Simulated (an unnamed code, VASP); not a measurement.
## Two plane-wave programs on LiSe4

The input INCAR:

```
  ALGO = Normal
  EDIFF = 1E-7
  EDIFFG = -0.04
  ENCUT = 600
  GGA = PE
  IBRION = 2
  ISIF = 3
  ISMEAR = 0
  LASPH = True
  LCHARG = False
  LREAL = False
  LWAVE = False
  NELM = 60
  NSW = 90
  PREC = Accurate
  SIGMA = 0.1
```

The input KPOINTS:

```
k-points
0
Gamma
  4 4 6
```

File POSCAR:

```
LiSe4
1.0
    5.7903621600     -2.4560747700      0.0000000000
    5.7903621600      2.4560747700      0.0000000000
    0.0000000000      0.0000000000      3.7121495300
Li Se
1 4
Direct
    0.6896499400      0.3103500600      0.5000000000
    0.0899999900      0.2107001100      0.2500000000
    0.4100000100      0.8907000900      0.7500000000
    0.1092999100      0.5899999900      0.2500000000
    0.7892998900      0.9100000100      0.7500000000
```

Input for the unnamed code:

```yaml
crystal:
  lattice:
    - [5.79036216, -2.45607477, 0.0]
    - [5.79036216, 2.45607477, 0.0]
    - [0.0, 0.0, 3.71214953]
  atoms:
    - { symbol: Li, position: [0.68964994, 0.31035006, 0.5] }
    - { symbol: Se, position: [0.08999999, 0.21070011, 0.25] }
    - { symbol: Se, position: [0.41000001, 0.89070009, 0.75] }
    - { symbol: Se, position: [0.10929991, 0.58999999, 0.25] }
    - { symbol: Se, position: [0.78929989, 0.91000001, 0.75] }
basis:
  ecutwfc: 420
kpoints:
  mp_grid: { grid: [4, 4, 6] }
hamiltonian:
  xc: pbe
scf:
  occupations: { method: gaussian, width: 0.1 }
  lower_state_search: "off"
output:
  forces: true
  stress: true
  eigenvalues: true
relax:
  adjacent_minimum: "off"
  f_tol: 0.04
  max_steps: 70
  cell: { stress_tol: 0.4 }
```

Alike in both runs: task relaxation of cell and atoms; functional PBE; k mesh 4 × 4 × 6; occupations gaussian, width 0.1 eV; no spin polarisation.

|  | VASP | unnamed code |
| --- | --- | --- |
| version | VASP 6.6.1 | unnamed code |
| potentials or method | VASP PAW PBE potentials, release 64 (Li_sv, Se) | scalar-relativistic, plane waves, PAW |
| plane-wave cutoff (eV) | 600 | 420 |
| valence electrons in the cell | 27 | 67 |

```tsv
	VASP	unnamed code	unnamed code less VASP
gap on the k mesh at the Fermi level, each at its own relaxed structure (eV)	none	none	-
relaxed volume (Å³/atom)	25.32	26.16	+0.842
relaxed length of the cell vector where the two differ most in proportion (Å)	5.311	5.485	+0.1741
```

A gap of «none» marks a metal or a gap that the smearing closes. VASP's potentials hold 27 valence electrons a cell and the unnamed code's 67, so a difference there can come from the potentials and not from the codes.

Noted on VASP's run: the cutoff is under 1.25 times that of the potentials, so the pressure is a little rough; the volume moved by over 15 %.

Cost of the runs:

|  | unnamed code | VASP |
| --- | --- | --- |
| wall time | 8.0 min | not given |
| run on | 1 thread | 1 core |
| processor | Arm Neoverse V1 | virtual AMD Turin |
| launch command | `dft run input.yaml --threads 1 --pin off --max-ram 2560MiB --backend cpu --events-out ev --progress --plain --runs-dir out` | `mpirun -np 1 vasp_std > vasp.out` |

Each run was timed once on a shared host, so it is rough. The unnamed code's time covers its whole relaxation, of 26 steps. The unnamed code was a development build.
